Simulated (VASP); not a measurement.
# GaP (F-43m) in VASP: further runs, part 2 of 2

VASP 6.6.1. Earlier steps stand in the parts before.

## 4. Single point, r2SCAN

POSCAR reads:

```
GaP
1.0
    0.0000000000      2.7254101930      2.7254101930
    2.7254101930      0.0000000000      2.7254101930
    2.7254101930      2.7254101930      0.0000000000
Ga P
1 1
Direct
    0.0000000000      0.0000000000      0.0000000000
    0.2500000000      0.2500000000      0.2500000000
```

INCAR.step1 reads:

```
ALGO     = Normal         # electronic algorithm
EDIFF    = 1E-5           # SCF threshold, eV
ENCUT    = 550            # plane-wave cutoff, eV
GGA      = PE             # functional
GGA_COMPAT= False        
ISMEAR   = 0              # smearing method
LASPH    = True           # aspherical terms in the spheres
LCHARG   = False          # write CHGCAR
LREAL    = False          # projectors in reciprocal space
LWAVE    = True           # write WAVECAR
NBANDS   = 16             # bands
NELM     = 120            # most SCF steps
PREC     = Accurate       # precision mode
SIGMA    = 0.01           # smearing width, eV
```

INCAR.step2 reads:

```
ALGO     = Normal         # electronic algorithm
EDIFF    = 1E-6           # SCF threshold, eV
ENCUT    = 550            # plane-wave cutoff, eV
GGA_COMPAT= False        
ISIF     = 2              # what is computed and relaxed
ISMEAR   = 0              # smearing method
ISTART   = 1            
LASPH    = True           # aspherical terms in the spheres
LCHARG   = False          # write CHGCAR
LMIXTAU  = True         
LREAL    = False          # projectors in reciprocal space
LWAVE    = False          # write WAVECAR
METAGGA  = R2SCAN         # meta-GGA
NBANDS   = 16             # bands
NELM     = 120            # most SCF steps
PREC     = Accurate       # precision mode
SIGMA    = 0.01           # smearing width, eV
```

KPOINTS reads:

```
k-points
0
Gamma
  4 4 4
```

Potentials or basis: VASP PAW PBE potentials, release 64 (Ga_d, P).

Started as:

```bash
cat potpaw_PBE.64/Ga_d/POTCAR potpaw_PBE.64/P/POTCAR > POTCAR
cp INCAR.step1 INCAR
mpirun -np 1 vasp_std > vasp.out
cp INCAR.step2 INCAR
mpirun -np 1 vasp_std > vasp.out
```

OUTCAR:

```text
EDIFF = 1E-6
   ENCUT = 550
   ISIF = 2
   ISMEAR = 0
   ISTART = 1
   LASPH = True
   LREAL = False
   METAGGA = R2SCAN
   NELM = 120
   PREC = Accurate

 ion  position               nearest neighbor table
   1  0.000  0.000  0.000-   2 2.36   2 2.36   2 2.36   2 2.36
   2  0.250  0.250  0.250-   1 2.36   1 2.36   1 2.36   1 2.36

  LATTYP: Found a face centered cubic cell.
 ALAT       =     5.4508203860

  Lattice vectors:

 A1 = (   0.0000000000,   2.7254101930,   2.7254101930)
 A2 = (   2.7254101930,   0.0000000000,   2.7254101930)
 A3 = (   2.7254101930,   2.7254101930,   0.0000000000)

Analysis of symmetry for initial positions (statically):
=====================================================================
 Subroutine PRICEL returns:
 Original cell was already a primitive cell.

 Routine SETGRP: Setting up the symmetry group for a
 face centered cubic supercell.

 Subroutine GETGRP returns: Found 24 space group operations
 (whereof 24 operations were pure point group operations)
 out of a pool of 48 trial point group operations.

The static configuration has the point symmetry T_d .

Analysis of symmetry for dynamics (positions and initial velocities):
=====================================================================
 Subroutine PRICEL returns:
 Original cell was already a primitive cell.

 Routine SETGRP: Setting up the symmetry group for a
 face centered cubic supercell.

 Subroutine GETGRP returns: Found 24 space group operations
 (whereof 24 operations were pure point group operations)
 out of a pool of 48 trial point group operations.

The dynamic configuration has the point symmetry T_d .

 Subroutine INISYM returns: Found 24 space group operations
[... 94 lines left out ...]
   EFERMI =   0.00;   METHOD = LEGACY
   ISMEAR =     0;   SIGMA  =   0.01  broadening in eV -4-tet -1-fermi 0-gaus
   EFERMI_NEDOS =   21; number of points for ismear=-14 and -15
   IALGO  =     38    algorithm
   IMIX   =      4    mixing-type and parameters
     AMIX     =   0.40;   BMIX     =  1.00
     AMIX_MAG =   1.60;   BMIX_MAG =  1.00
  volume/ion in A,a.u.               =      20.24       136.61
  Fermi-wavevector in a.u.,A,eV,Ry     =   1.249464  2.361145 21.240880  1.561161
  Thomas-Fermi vector in A             =   2.383503
   LORBIT       =      0    0 simple, 1 ext, 2 COOP (PROOUT), +10 PAW based schemes
   METAGGA = R2SCAN    functional components
   LHFCALC =     F    Hartree Fock is set to
   AEXX    =    0.0000 exact exchange contribution
   IVDW    =     0    specifies the selected vdW correction
   LEPSILON=     F    determine dielectric tensor
   LRPA    =     F    only Hartree local field effects (RPA)
 non-spin polarized calculation
 Gauss-broadening in eV      SIGMA  =   0.01
  energy-cutoff  :      550.00
  volume of cell :       40.49
 maximum number of plane-waves:      1243
 NGX is ok and might be reduce to    30
   NGX = 15   NGY = 15   NGZ = 15

 number of electron      17.9999989 magnetization

 Free energy of the ion-electron system (eV)
  ---------------------------------------------------
  ext. energy  EPLUGINS =         0.00000000
  ---------------------------------------------------
  free energy    TOTEN  =       -21.33206633 eV

  energy without entropy =      -21.33206633  energy(sigma->0) =      -21.33206633

 E-fermi :   4.5612     XC(G=0): -10.5316

 val. band max:        4.5003491058   @ k =   0.0000   0.0000   0.0000
 cond. band min:       6.3849115188   @ k =   0.5000   0.5000   0.0000
 fundamental gap:      1.8845624129
 Fermi energy:         4.5611668682

 k-point     1 :       0.0000    0.0000    0.0000
  band No.  band energies     occupation
      1     -10.5319      2.00000
      2     -10.5319      2.00000
      3     -10.5319      2.00000
      4     -10.4191      2.00000
      5     -10.4191      2.00000
      6      -8.5227      2.00000
[... 129 lines left out ...]
      3     -10.4671      2.00000
      4     -10.4356      2.00000
      5     -10.4096      2.00000
      6      -5.3227      2.00000
[... 8 lines left out ...]
     15      17.0611      0.00000
     16      19.0209      0.00000

------------------------ aborting loop because EDIFF is reached ----------------------------------------

  FORCE on cell =-STRESS in cart. coord.  units (eV):
  Direction    XX          YY          ZZ          XY          YZ          ZX
  --------------------------------------------------------------------------------------
  -------------------------------------------------------------------------------------
  Total        0.0985652      0.0985652      0.0985652     -0.0000000     -0.0000000      0.0000000
  in kB        3.9003961      3.9003961      3.9003961     -0.0000000     -0.0000000      0.0000000
  external PRESSURE =       3.9003961 kB  Pullay stress =       0.0000000 kB

 VOLUME and BASIS-vectors are now :
 -----------------------------------------------------------------------------
  energy-cutoff  :      550.00
  volume of cell :       40.49
      direct lattice vectors                 reciprocal lattice vectors
     0.000000000  2.725410193  2.725410193    -0.183458623  0.183458623  0.183458623
     2.725410193  0.000000000  2.725410193     0.183458623 -0.183458623  0.183458623
     2.725410193  2.725410193  0.000000000     0.183458623  0.183458623 -0.183458623

 POSITION                                       TOTAL-FORCE (eV/Angst)
 -----------------------------------------------------------------------------------
      0.00000      0.00000      0.00000        -0.000000     -0.000000     -0.000000
      1.36271      1.36271      1.36271         0.000000      0.000000      0.000000
 -----------------------------------------------------------------------------------
    total drift:                               -0.000002     -0.000002     -0.000002

  FREE ENERGIE OF THE ION-ELECTRON SYSTEM (eV)
  ---------------------------------------------------
  free  energy   TOTEN  =       -21.3320663339 eV

  energy  without entropy=      -21.3320663339  energy(sigma->0) =      -21.33206633
```

OSZICAR.step1:

```text
N       E                     dE             d eps       ncg     rms          rms(c)
DAV:   1     0.773994585435E+02    0.77399E+02   -0.94371E+03   272   0.173E+03
DAV:   2    -0.305028775069E+01   -0.80450E+02   -0.76654E+02   280   0.302E+02
DAV:   3    -0.917735702883E+01   -0.61271E+01   -0.61083E+01   328   0.636E+01
DAV:   4    -0.927229202230E+01   -0.94935E-01   -0.94895E-01   304   0.872E+00
DAV:   5    -0.927431677851E+01   -0.20248E-02   -0.20247E-02   336   0.114E+00    0.428E+00
DAV:   6    -0.900501289006E+01    0.26930E+00   -0.40439E-01   392   0.108E+01    0.286E+00
DAV:   7    -0.897449603416E+01    0.30517E-01   -0.10531E-01   328   0.216E+00    0.115E+00
DAV:   8    -0.897543449983E+01   -0.93847E-03   -0.15428E-02   304   0.149E+00    0.210E-01
DAV:   9    -0.897597378409E+01   -0.53928E-03   -0.15231E-03   312   0.535E-01    0.810E-02
DAV:  10    -0.897606430674E+01   -0.90523E-04   -0.12773E-04   384   0.123E-01    0.401E-02
DAV:  11    -0.897614994786E+01   -0.85641E-04   -0.11417E-04   296   0.878E-02    0.483E-03
DAV:  12    -0.897614966707E+01    0.28078E-06   -0.27502E-06   256   0.226E-02
   1 F= -.89761497E+01 E0= -.89761497E+01  d E =-.297621E-15
```

Wall time 87 s (1 thread of Intel Xeon 8259CL, shared host); peak memory 0.17 GiB.

Results:

```
Free energy            : -21.3321 eV
Pressure               : 0.4 GPa
Band gap on the k mesh : 1.88 eV, indirect (least direct gap 2.34 eV)
```

Caveat: the k points lie up to 0.50 Å⁻¹ apart; the PAW data sets were made with another functional, which shifts forces and pressure a little. r2SCAN opens gaps a little over a GGA but as a rule still falls short of measured ones.
